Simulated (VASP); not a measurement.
# TiPbO3 (Pm-3m) in VASP: settings compared

The runs below take TiPbO3 through single point, with revPBE, r2SCAN.

All numbers are computed with VASP 6.6.1; they aren't measurements. Logs are shortened: lines on timing, memory, paths and dates and some standing lists are left out, and cuts for length are marked.

**1. The cell of the first run**

Symmetry: Pm-3m, No. 221, cubic system. The conventional cell has a = 3.969 Å, b = 3.969 Å, c = 3.969 Å, α = 90.00°, β = 90.00°, γ = 90.00°. Pb (site symmetry m-3m) has 12 O at 2.81 Å and 8 Ti at 3.44 Å within 3.7 Å. Within 2.6 Å of Ti (site symmetry m-3m) lie 6 O at 1.98 Å. O (site symmetry 4/mmm) has 2 Ti at 1.98 Å within 2.6 Å.

**2. Single point, revPBE**

INCAR reads:

```
SYSTEM = TiPbO3
  GGA = RE
  ISMEAR = 0
  SIGMA = 0.03
  LWAVE = .FALSE.
  LCHARG = .FALSE.
  ISIF = 2
  PREC = Accurate
  LASPH = .TRUE.
  LREAL = .FALSE.
  ALGO = Normal
  EDIFF = 1E-6
  NELM = 120
  GGA_COMPAT = .FALSE.
  ENCUT = 520
  EFERMI = MIDGAP
  NBANDS = 35
```

KPOINTS reads:

```
Automatic mesh
0
Gamma
  6 6 6
  0 0 0
```

POSCAR reads:

```
TiPbO3
1.0
    3.9690490000      0.0000000000      0.0000000000
    0.0000000000      3.9690490000      0.0000000000
    0.0000000000      0.0000000000      3.9690490000
Pb Ti O
1 1 3
Direct
    0.0000000000      0.0000000000      0.0000000000
    0.5000000000      0.5000000000      0.5000000000
    0.0000000000      0.5000000000      0.5000000000
    0.5000000000      0.5000000000      0.0000000000
    0.5000000000      0.0000000000      0.5000000000
```

Potentials or basis: VASP PAW PBE potentials, release 64 (Pb_d, Ti_sv, O).

Run with:

```console
> cat potpaw_PBE.64/Pb_d/POTCAR potpaw_PBE.64/Ti_sv/POTCAR potpaw_PBE.64/O/POTCAR > POTCAR
> mpirun -np 1 vasp_std > vasp.out
```

OUTCAR:

```text
SYSTEM = TiPbO3
   GGA = RE
   ISMEAR = 0
   ISIF = 2
   PREC = Accurate
   LASPH = .TRUE.
   LREAL = .FALSE.
   EDIFF = 1E-6
   NELM = 120
   ENCUT = 520
   EFERMI = MIDGAP

 Found     20 irreducible k-points:

 Following reciprocal coordinates:
            Coordinates               Weight
  0.000000  0.000000  0.000000      1.000000
  0.166667  0.000000  0.000000      6.000000
  0.333333  0.000000  0.000000      6.000000
  0.500000  0.000000  0.000000      3.000000
  0.166667  0.166667  0.000000     12.000000
  0.333333  0.166667  0.000000     24.000000
   k-points           NKPTS =     20   k-points in BZ     NKDIM =     20   number of bands    NBANDS=     35
   number of dos      NEDOS =    301   number of ions     NIONS =      5
   total plane-waves  NPLWV =  27000
   dimension x,y,z NGX =    30 NGY =   30 NGZ =   30
   dimension x,y,z NGXF=    60 NGYF=   60 NGZF=   60
   ions per type =               1   1   3
   NGX,Y,Z   is equivalent  to a cutoff of  12.57, 12.57, 12.57 a.u.
   NGXF,Y,Z  is equivalent  to a cutoff of  25.13, 25.13, 25.13 a.u.
 SYSTEM =  TiPbO3
   PREC   = accura    normal or accurate (medium, high low for compatibility)
   ISTART =      0    job   : 0-new  1-cont  2-samecut
   ICHARG =      2    charge: 1-file 2-atom 10-const
   ISPIN  =      1    spin polarized calculation?
   LNONCOLLINEAR =      F non collinear calculations
   LSORBIT =      F    spin-orbit coupling
   LASPH  =      T    aspherical Exc in radial PAW
   ENCUT  =  520.0 eV  38.22 Ry    6.18 a.u.   7.38  7.38  7.38*2*pi/ulx,y,z
   NELM   =    120;   NELMIN=  2; NELMDL= -5     # of ELM steps
   EDIFF  = 0.1E-05   stopping-criterion for ELM
   LREAL  =      F    real-space projection
   EDIFFG = 0.1E-04   stopping-criterion for IOM
   NSW    =      0    number of steps for IOM
   IBRION =     -1    ionic relax: 0-MD 1-quasi-New 2-CG
   NFREE  =      0    steps in history (QN), initial steepest desc. (CG)
   ISIF   =      2    stress and relaxation
   ISYM   =      2    0-nonsym 1-usesym 2-fastsym
   POTIM  = 0.5000    time-step for ionic-motion
   TEBEG  =    0.0;   TEEND  =   0.0 temperature during run

   SCALEE = 1.0000    scale energy and forces
   PSTRESS=    0.0 pullay stress
   NELECT =      44.0000    total number of electrons
   NUPDOWN=      -1.0000    fix difference up-down
   EMIN   =  10.00;   EMAX   =-10.00  energy-range for DOS
   EFERMI =   0.00;   METHOD = MIDGAP
   ISMEAR =     0;   SIGMA  =   0.03  broadening in eV -4-tet -1-fermi 0-gaus
   EFERMI_NEDOS =   21; number of points for ismear=-14 and -15
   IALGO  =     38    algorithm
   IMIX   =      4    mixing-type and parameters
     AMIX     =   0.40;   BMIX     =  1.00
     AMIX_MAG =   1.60;   BMIX_MAG =  1.00
  volume/ion in A,a.u.               =      12.51        84.39
  Fermi-wavevector in a.u.,A,eV,Ry     =   1.456149  2.751723 28.849399  2.120371
  Thomas-Fermi vector in A             =   2.573101
   LORBIT       =      0    0 simple, 1 ext, 2 COOP (PROOUT), +10 PAW based schemes
   GGA     = RE    functional components
   LHFCALC =     F    Hartree Fock is set to
   AEXX    =    0.0000 exact exchange contribution
   IVDW    =     0    specifies the selected vdW correction
   LEPSILON=     F    determine dielectric tensor
   LRPA    =     F    only Hartree local field effects (RPA)

   CSHIFT  =0.1000    complex shift for real part using Kramers Kronig

   OMEGAMAX=  -1.0    maximum frequency
 non-spin polarized calculation
 Gauss-broadening in eV      SIGMA  =   0.03
  energy-cutoff  :      520.00
  volume of cell :       62.53
 maximum number of plane-waves:      1743
 NGX is ok and might be reduce to    30
   NGX = 15   NGY = 15   NGZ = 15

 number of electron      43.9999981 magnetization

 Free energy of the ion-electron system (eV)
  ---------------------------------------------------
  ext. energy  EPLUGINS =         0.00000000
  ---------------------------------------------------
  free energy    TOTEN  =       -35.92049624 eV

  energy without entropy =      -35.92049624  energy(sigma->0) =      -35.92049624

 E-fermi :   7.0757     XC(G=0): -11.3262

 val. band max:        6.2426085529   @ k =   0.5000   0.0000   0.0000
 cond. band min:       7.9088363867   @ k =   0.0000   0.0000   0.0000
 fundamental gap:      1.6662278338
 Fermi energy:         7.0757224698

 k-point     1 :       0.0000    0.0000    0.0000
  band No.  band energies     occupation
      1     -50.8052      2.00000
      2     -26.9654      2.00000
      3     -26.9654      2.00000
      4     -26.9654      2.00000
      5     -11.6533      2.00000
      6     -10.6201      2.00000
[... 26 lines left out ...]
     33      18.4580      0.00000
     34      21.9202      0.00000

 k-point     2 :       0.1667    0.0000    0.0000
  band No.  band energies     occupation
      1     -50.8049      2.00000
      2     -26.9797      2.00000
      3     -26.9649      2.00000
      4     -26.9649      2.00000
      5     -11.5358      2.00000
      6     -10.5770      2.00000
[... 26 lines left out ...]
     33      19.3885      0.00000
     34      21.7542      0.00000

 k-point     3 :       0.3333    0.0000    0.0000
  band No.  band energies     occupation
      1     -50.8043      2.00000
      2     -27.0081      2.00000
      3     -26.9638      2.00000
      4     -26.9638      2.00000
      5     -11.2864      2.00000
      6     -10.4941      2.00000
[... 26 lines left out ...]
     33      21.4342      0.00000
     34      21.4344      0.00000

 k-point     4 :       0.5000    0.0000    0.0000
  band No.  band energies     occupation
      1     -50.8040      2.00000
      2     -27.0222      2.00000
      3     -26.9633      2.00000
      4     -26.9633      2.00000
      5     -11.1520      2.00000
      6     -10.4555      2.00000
[... 26 lines left out ...]
     33      20.4009      0.00000
     34      21.2695      0.00000

 k-point     5 :       0.1667    0.1667    0.0000
  band No.  band energies     occupation
      1     -50.8046      2.00000
      2     -26.9793      2.00000
      3     -26.9789      2.00000
      4     -26.9643      2.00000
      5     -11.4233      2.00000
      6     -10.5478      2.00000
[... 26 lines left out ...]
     33      19.7411      0.00000
     34      21.5019      0.00000

 k-point     6 :       0.3333    0.1667    0.0000
  band No.  band energies     occupation
      1     -50.8040      2.00000
      2     -27.0074      2.00000
      3     -26.9780      2.00000
      4     -26.9633      2.00000
      5     -11.1935      2.00000
      6     -10.4767      2.00000
[... 26 lines left out ...]
     33      20.6506      0.00000
     34      21.1815      0.00000

 [... further k-points ...]

 [bands above 34 left out]

------------------------ aborting loop because EDIFF is reached ----------------------------------------

  FORCE on cell =-STRESS in cart. coord.  units (eV):
  Direction    XX          YY          ZZ          XY          YZ          ZX
  --------------------------------------------------------------------------------------
  -------------------------------------------------------------------------------------
  Total        1.1837900      1.1837900      1.1837900      0.0000000      0.0000000     -0.0000000
  in kB       30.3337336     30.3337336     30.3337336      0.0000000      0.0000000     -0.0000000
  external PRESSURE =      30.3337336 kB  Pullay stress =       0.0000000 kB

 VOLUME and BASIS-vectors are now :
 -----------------------------------------------------------------------------
  energy-cutoff  :      520.00
  volume of cell :       62.53
      direct lattice vectors                 reciprocal lattice vectors
     3.969049000  0.000000000  0.000000000     0.251949522  0.000000000  0.000000000
     0.000000000  3.969049000  0.000000000     0.000000000  0.251949522  0.000000000
     0.000000000  0.000000000  3.969049000     0.000000000  0.000000000  0.251949522

 POSITION                                       TOTAL-FORCE (eV/Angst)
 -----------------------------------------------------------------------------------
      0.00000      0.00000      0.00000         0.000000      0.000000      0.000000
      1.98452      1.98452      1.98452         0.000000      0.000000      0.000000
      0.00000      1.98452      1.98452         0.000000      0.000000      0.000000
      1.98452      1.98452      0.00000         0.000000      0.000000      0.000000
      1.98452      0.00000      1.98452         0.000000      0.000000      0.000000
 -----------------------------------------------------------------------------------
    total drift:                                0.000000      0.000000     -0.000000

  FREE ENERGIE OF THE ION-ELECTRON SYSTEM (eV)
  ---------------------------------------------------
  free  energy   TOTEN  =       -35.9204962418 eV

  energy  without entropy=      -35.9204962418  energy(sigma->0) =      -35.92049624
```

Run time: 21 s. Hardware: 1 thread of Intel Xeon 6975P-C (Granite Rapids), shared host; peak memory 0.19 GiB.

Results:

```yaml
Free_energy: -35.9205 eV
Pressure: 3.0 GPa
Band_gap_on_the_k_mesh: 1.67 eV (least direct gap 1.67 eV)
```

Caveat: the cell stands under pressure; the PAW data sets were made with another functional, which shifts forces and pressure a little; spin-orbit coupling is left out, which moves the levels of the heavy elements.

**3. Single point, revPBE**

INCAR: that of step 2 with these lines changed.

```diff
@@ -11,7 +11,7 @@
   ALGO = Normal
-  EDIFF = 1E-6
+  EDIFF = 1E-8
   NELM = 120
   GGA_COMPAT = .FALSE.
-  ENCUT = 520
+  ENCUT = 840
   EFERMI = MIDGAP
-  NBANDS = 35
+  NBANDS = 48
```

KPOINTS reads:

```
Automatic mesh
0
Gamma
  9 9 9
  0 0 0
```

POSCAR is that of step 2.

Potentials or basis: VASP PAW PBE potentials, release 64 (Pb_d, Ti_sv, O).

Run with:

```console
> cat potpaw_PBE.64/Pb_d/POTCAR potpaw_PBE.64/Ti_sv/POTCAR potpaw_PBE.64/O/POTCAR > POTCAR
> mpirun -np 1 vasp_std > vasp.out
```

It took 2.8 min on 1 thread of Intel Xeon 6975P-C (Granite Rapids), shared host; peak memory 0.34 GiB.

Results (log left out):

```
Free energy            : -35.9440 eV
Pressure               : 3.1 GPa
Band gap on the k mesh : 1.78 eV (least direct gap 1.79 eV)
```

Levels at points of the mesh, in eV from the valence-band top:
```
           k point  band 19  band 20  band 21  band 22  band 23  band 24  band 25  band 26
(0.00, 0.00, 0.00)    -1.29    -0.82    -0.82    -0.82     1.78     1.78     1.78     3.80
```

Caveat: the cell stands under pressure; the PAW data sets were made with another functional, which shifts forces and pressure a little; spin-orbit coupling is left out, which moves the levels of the heavy elements; an odd mesh through Γ misses points on the zone boundary, where band edges can lie.

**4. Single point, r2SCAN**

INCAR reads:

```
SYSTEM = TiPbO3
  METAGGA = R2SCAN
  ISMEAR = 0
  SIGMA = 0.03
  LWAVE = .FALSE.
  LCHARG = .FALSE.
  ISIF = 2
  PREC = Accurate
  LASPH = .TRUE.
  LREAL = .FALSE.
  ALGO = Normal
  EDIFF = 1E-6
  NELM = 120
  GGA_COMPAT = .FALSE.
  ENCUT = 580
  EFERMI = MIDGAP
  LMIXTAU = .TRUE.
```

KPOINTS reads:

```
k-points
0
Gamma
  6 6 6
```

POSCAR is that of step 3.

Run with:

```console
> cat potpaw_PBE.64/Pb_d/POTCAR potpaw_PBE.64/Ti_sv/POTCAR potpaw_PBE.64/O/POTCAR > POTCAR
> mpirun -np 1 vasp_std > vasp.out
```

Wall time 68 s (1 thread of Intel Xeon 6975P-C (Granite Rapids), shared host); peak memory 0.21 GiB.

The run converged. Its results:

* Free energy: -99.8183 eV
* Pressure: -4.2 GPa
* Band gap on the k mesh: 1.98 eV (least direct gap 1.99 eV)

Levels at points of the mesh, in eV from the valence-band top:
| k point | band 20 | band 21 | band 22 | band 23 | band 24 | band 25 |
| --- | --- | --- | --- | --- | --- | --- |
| (0.00, 0.00, 0.00) | -1.03 | -1.03 | -1.03 | 1.98 | 1.98 | 1.98 |
| (0.50, 0.00, 0.00) | -1.00 | -1.00 | 0.00 | 1.99 | 3.23 | 3.58 |
| (0.50, 0.50, 0.00) | -2.18 | -1.51 | -0.32 | 3.60 | 3.60 | 4.26 |
| (0.50, 0.50, 0.50) | -0.37 | -0.37 | -0.37 | 3.94 | 3.94 | 3.94 |

Caveat: the cell stands under tension; the PAW data sets were made with another functional, which shifts forces and pressure a little; spin-orbit coupling is left out, which moves the levels of the heavy elements.

**5. The runs side by side**

```tsv
level	k mesh	cutoff (eV)	tolerance level	purpose	start	gap on the mesh (eV)	pressure (GPa)
revPBE	6 × 6 × 6	520	standard	levels	-	1.67	3.0
revPBE	9 × 9 × 9	840	standard	levels	-	1.78	3.1
r2SCAN	6 × 6 × 6	580	tight	restart	from scratch	1.98	-4.2
```

Alike in all rows: task single point; potentials or basis VASP PAW PBE potentials, release 64 (Pb_d, Ti_sv, O); no spin polarisation; cell as given; smearing gaussian 0.03 eV.

On the cell as given the gap runs from 1.67 eV (revPBE) to 1.98 eV (r2SCAN); the meshes differ, which moves gaps too. The pressure there spans -4.2 GPa (r2SCAN) to 3.1 GPa (revPBE); a positive pressure means that this level wants a larger cell, a negative one a smaller.

Caveats: the PAW data sets were made with another functional, which shifts forces and pressure a little; spin-orbit coupling is left out, which moves the levels of the heavy elements; the cell stands under pressure (at least some runs); an odd mesh through Γ misses points on the zone boundary, where band edges can lie (at least some runs); the cell stands under tension (at least some runs).

Total energies depend on the potentials used, so only differences within one code and one set of settings carry meaning.
